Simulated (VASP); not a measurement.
# Na3F2 (Cm) in VASP: single point with PBE

Aim: the single point of Na3F2 with PBE.

All numbers are computed with VASP 6.6.1; they aren't measurements. Logs are shortened: lines on timing, memory, paths and dates and some standing lists are left out, and cuts for length are marked.

### 1 The cell of the first run

It takes space group Cm (No. 8, monoclinic). The conventional cell has a = 6.386 Å, b = 3.679 Å, c = 9.480 Å, α = 90.00°, β = 102.36°, γ = 90.00°. Within 3.0 Å of Na (site symmetry m) lie 1 F at 2.23 Å. Within 3.0 Å of Na (site symmetry m) lie 3 F at 2.24 Å. Within 2.9 Å of Na (site symmetry m) lie 4 F at 2.23 to 2.24 Å. F (site symmetry m) has 4 Na at 2.23 to 2.24 Å within 3.0 Å. Within 2.9 Å of F (site symmetry m) lie 4 Na at 2.23 to 2.24 Å.

### 2 Single point, PBE

INCAR

```
SYSTEM = Na3F2
PREC = Accurate
ENCUT = 520
EDIFF = 1E-7
ISMEAR = 0
SIGMA = 0.1
LREAL = .FALSE.
LASPH = .TRUE.
NELM = 80
ALGO = Normal
ISIF = 2
LWAVE = .FALSE.
LCHARG = .FALSE.
GGA = PE
NBANDS = 26
```

KPOINTS

```
Automatic mesh
0
G
  12 12 4
  0 0 0
```

POSCAR

```
Na3F2
1.0
    3.1931412260     -1.8393107618     -0.0170988440
    3.1931412260      1.8393107618     -0.0170988440
   -1.9788170878      0.0000000000      9.2709449208
Na F
3 2
Direct
    0.8456064660      0.8456064660      0.9494583485
    0.6423741008      0.6423741008      0.3165209750
    0.4106445899      0.4106445899      0.6330309585
    0.7675508356      0.7675508356      0.7084063234
    0.3336240269      0.3336240269      0.3925833946
```

Potentials or basis: VASP PAW PBE potentials, release 64 (Na_pv, F).

On the command line:

```sh
$ cat potpaw_PBE.64/Na_pv/POTCAR potpaw_PBE.64/F/POTCAR > POTCAR
$ mpirun -np 1 vasp_std > vasp.out
```

OUTCAR:

```text
SYSTEM = Na3F2
   PREC = Accurate
   ENCUT = 520
   EDIFF = 1E-7
   ISMEAR = 0
   LREAL = .FALSE.
   LASPH = .TRUE.
   NELM = 80
   ISIF = 2
   GGA = PE

 ion  position               nearest neighbor table
   1  0.846  0.846  0.949-   4 2.23
   2  0.642  0.642  0.317-   5 2.24   5 2.24   5 2.24
   3  0.411  0.411  0.633-   5 2.23   4 2.24   4 2.24   4 2.24
   4  0.768  0.768  0.708-   1 2.23   3 2.24   3 2.24   3 2.24
   5  0.334  0.334  0.393-   3 2.23   2 2.24   2 2.24   2 2.24

  LATTYP: Found a base centered monoclinic cell.
 ALAT       =     6.3863740134
 B/A-ratio  =     0.5760109752
 C/A-ratio  =     1.4843751908
 COS(beta)  =    -0.2139747667

  Lattice vectors:

 A1 = (   3.1931412260,  -1.8393107618,  -0.0170988440)
 A2 = (   3.1931412260,   1.8393107618,  -0.0170988440)
 A3 = (  -1.9788170878,   0.0000000000,   9.2709449208)

Analysis of symmetry for initial positions (statically):
=====================================================================
 Subroutine PRICEL returns:
 Original cell was already a primitive cell.

 Routine SETGRP: Setting up the symmetry group for a
 base centered monoclinic supercell.

 Subroutine GETGRP returns: Found  2 space group operations
 (whereof  2 operations were pure point group operations)
 out of a pool of  4 trial point group operations.

The static configuration has the point symmetry C_1h.

Analysis of symmetry for dynamics (positions and initial velocities):
=====================================================================
 Subroutine PRICEL returns:
 Original cell was already a primitive cell.

 Routine SETGRP: Setting up the symmetry group for a
 base centered monoclinic supercell.

 Subroutine GETGRP returns: Found  2 space group operations
 (whereof  2 operations were pure point group operations)
 out of a pool of  4 trial point group operations.

The dynamic configuration has the point symmetry C_1h.

 Subroutine INISYM returns: Found  2 space group operations
 (whereof  2 operations are pure point group operations),
 and found     1 'primitive' translations

----------------------------------------------------------------------------------------

                                     Primitive cell

  volume of cell :     108.7754

  direct lattice vectors                    reciprocal lattice vectors
     3.193141226 -1.839310762 -0.017098844     0.156764796 -0.271840958  0.033460328
[... 93 lines left out ...]
   LREAL  =      F    real-space projection
   EDIFFG = 0.1E-05   stopping-criterion for IOM
   NSW    =      0    number of steps for IOM
   IBRION =     -1    ionic relax: 0-MD 1-quasi-New 2-CG
   NFREE  =      0    steps in history (QN), initial steepest desc. (CG)
   ISIF   =      2    stress and relaxation
   ISYM   =      2    0-nonsym 1-usesym 2-fastsym
   POTIM  = 0.5000    time-step for ionic-motion
   TEBEG  =    0.0;   TEEND  =   0.0 temperature during run
   PSTRESS=    0.0 pullay stress
   NELECT =      35.0000    total number of electrons
   NUPDOWN=      -1.0000    fix difference up-down
   EMIN   =  10.00;   EMAX   =-10.00  energy-range for DOS
   EFERMI =   0.00;   METHOD = LEGACY
   ISMEAR =     0;   SIGMA  =   0.10  broadening in eV -4-tet -1-fermi 0-gaus
   EFERMI_NEDOS =   21; number of points for ismear=-14 and -15
   IALGO  =     38    algorithm
   IMIX   =      4    mixing-type and parameters
     AMIX     =   0.40;   BMIX     =  1.00
     AMIX_MAG =   1.60;   BMIX_MAG =  1.00
  volume/ion in A,a.u.               =      21.76       146.81
  Fermi-wavevector in a.u.,A,eV,Ry     =   1.121813  2.119920 17.122462  1.258465
  Thomas-Fermi vector in A             =   2.258469
   LORBIT       =      0    0 simple, 1 ext, 2 COOP (PROOUT), +10 PAW based schemes
   GGA     = PE    functional components
   LHFCALC =     F    Hartree Fock is set to
   AEXX    =    0.0000 exact exchange contribution
   IVDW    =     0    specifies the selected vdW correction
   LEPSILON=     F    determine dielectric tensor
   LRPA    =     F    only Hartree local field effects (RPA)
 non-spin polarized calculation
 Gauss-broadening in eV      SIGMA  =   0.10
  energy-cutoff  :      520.00
  volume of cell :      108.78
 maximum number of plane-waves:      2948
   NGX = 13   NGY = 13   NGZ = 35

 number of electron      34.9999997 magnetization

 Free energy of the ion-electron system (eV)
  ---------------------------------------------------
  ext. energy  EPLUGINS =         0.00000000
  ---------------------------------------------------
  free energy    TOTEN  =       -17.89541510 eV

  energy without entropy =      -17.89154146  energy(sigma->0) =      -17.89347828

 E-fermi :   1.0107     XC(G=0):  -7.0835

 val. band max:        0.9497690134   @ k =  -0.2500   0.1667   0.5000
 cond. band min:       1.1092997988   @ k =  -0.3333  -0.4167   0.2500
 fundamental gap:      0.1595307854
 Fermi energy:         1.0106596317

 k-point     1 :       0.0000    0.0000    0.0000
  band No.  band energies     occupation
      1     -23.8956      2.00000
      2     -23.8723      2.00000
      3     -23.8723      2.00000
      4     -23.4818      2.00000
      5     -23.2928      2.00000
      6     -23.2927      2.00000
[... 685 lines left out ...]
     25       8.6176      0.00000
     26       9.7585      0.00000

 [... further k-points ...]

------------------------ aborting loop because EDIFF is reached ----------------------------------------

  FORCE on cell =-STRESS in cart. coord.  units (eV):
  Direction    XX          YY          ZZ          XY          YZ          ZX
  --------------------------------------------------------------------------------------
  -------------------------------------------------------------------------------------
  Total       -0.0355350     -0.0338241     -0.0137251      0.0000000      0.0000000     -0.0133388
  in kB       -0.5234026     -0.4982029     -0.2021607      0.0000000      0.0000000     -0.1964704
  external PRESSURE =      -0.4079221 kB  Pullay stress =       0.0000000 kB

 VOLUME and BASIS-vectors are now :
 -----------------------------------------------------------------------------
  energy-cutoff  :      520.00
  volume of cell :      108.78
      direct lattice vectors                 reciprocal lattice vectors
     3.193141226 -1.839310762 -0.017098844     0.156764796 -0.271840958  0.033460328
     3.193141226  1.839310762 -0.017098844     0.156764796  0.271840958  0.033460328
    -1.978817088  0.000000000  9.270944921     0.000578258  0.000000000  0.107987295

 POSITION                                       TOTAL-FORCE (eV/Angst)
 -----------------------------------------------------------------------------------
      3.52148      0.00000      8.77346        -0.000230      0.000000      0.015842
      3.47605      0.00000      2.91248        -0.000727      0.000000     -0.010333
      1.36984      0.00000      5.85475        -0.000025      0.000000      0.000377
      3.49999      0.00000      6.54135         0.000820      0.000000     -0.004439
      1.35377      0.00000      3.62821         0.000163      0.000000     -0.001447
 -----------------------------------------------------------------------------------
    total drift:                               -0.000728     -0.000000      0.000082

  FREE ENERGIE OF THE ION-ELECTRON SYSTEM (eV)
  ---------------------------------------------------
  free  energy   TOTEN  =       -17.8954150952 eV

  energy  without entropy=      -17.8915414609  energy(sigma->0) =      -17.89347828
```

OSZICAR:

```text
N       E                     dE             d eps       ncg     rms          rms(c)
DAV:   1     0.392345635222E+03    0.39235E+03   -0.18071E+04  8530   0.144E+03
DAV:   2     0.269754238886E+02   -0.36537E+03   -0.34291E+03  9118   0.414E+02
DAV:   3    -0.193309031849E+02   -0.46306E+02   -0.45943E+02  9160   0.154E+02
DAV:   4    -0.206885331332E+02   -0.13576E+01   -0.13553E+01 10344   0.295E+01
DAV:   5    -0.207187649808E+02   -0.30232E-01   -0.30225E-01  9696   0.425E+00    0.869E+00
DAV:   6    -0.179937212728E+02    0.27250E+01   -0.95164E+00 10390   0.189E+01    0.306E+00
DAV:   7    -0.179185301127E+02    0.75191E-01   -0.28947E-01 10590   0.407E+00    0.182E+00
DAV:   8    -0.178866066586E+02    0.31923E-01   -0.18003E-01 11910   0.503E+00    0.226E-01
DAV:   9    -0.178935990439E+02   -0.69924E-02   -0.18517E-02 11438   0.988E-01    0.142E-01
DAV:  10    -0.178953972779E+02   -0.17982E-02   -0.28386E-03  8790   0.488E-01    0.318E-02
DAV:  11    -0.178954140670E+02   -0.16789E-04   -0.14328E-04 10434   0.102E-01    0.159E-02
DAV:  12    -0.178954183304E+02   -0.42634E-05   -0.12364E-05 10314   0.328E-02    0.112E-02
DAV:  13    -0.178954161341E+02    0.21963E-05   -0.10056E-05 10508   0.368E-02    0.460E-03
DAV:  14    -0.178954156200E+02    0.51411E-06   -0.26401E-06 12704   0.150E-02    0.203E-03
DAV:  15    -0.178954153177E+02    0.30234E-06   -0.72701E-07 10606   0.108E-02    0.168E-03
DAV:  16    -0.178954150988E+02    0.21892E-06   -0.47528E-07  8500   0.100E-02    0.900E-04
DAV:  17    -0.178954150952E+02    0.35502E-08   -0.19467E-07  8046   0.531E-03
   1 F= -.17895415E+02 E0= -.17893478E+02  d E =-.387363E-02
```

It took 16 min on 1 thread of Intel Xeon Platinum 8259CL at 2.50GHz (Skylake/Cascade Lake), shared host; peak memory 0.45 GiB.

Results:

```
Free energy            : -17.8954 eV
Pressure               : 0.0 GPa
Largest force          : 0.016 eV/Å
Band gap on the k mesh : zero (an odd number of electrons rules out a gap without spin polarisation)
```

Forces on the atoms (eV/Å):
```
Na   0.000  0.000  0.016
Na  -0.001  0.000 -0.010
Na   0.000  0.000  0.000
F    0.001  0.000 -0.004
F    0.000  0.000 -0.001
```

The gap in the log of VASP goes by the Fermi energy; the results here count the filled bands.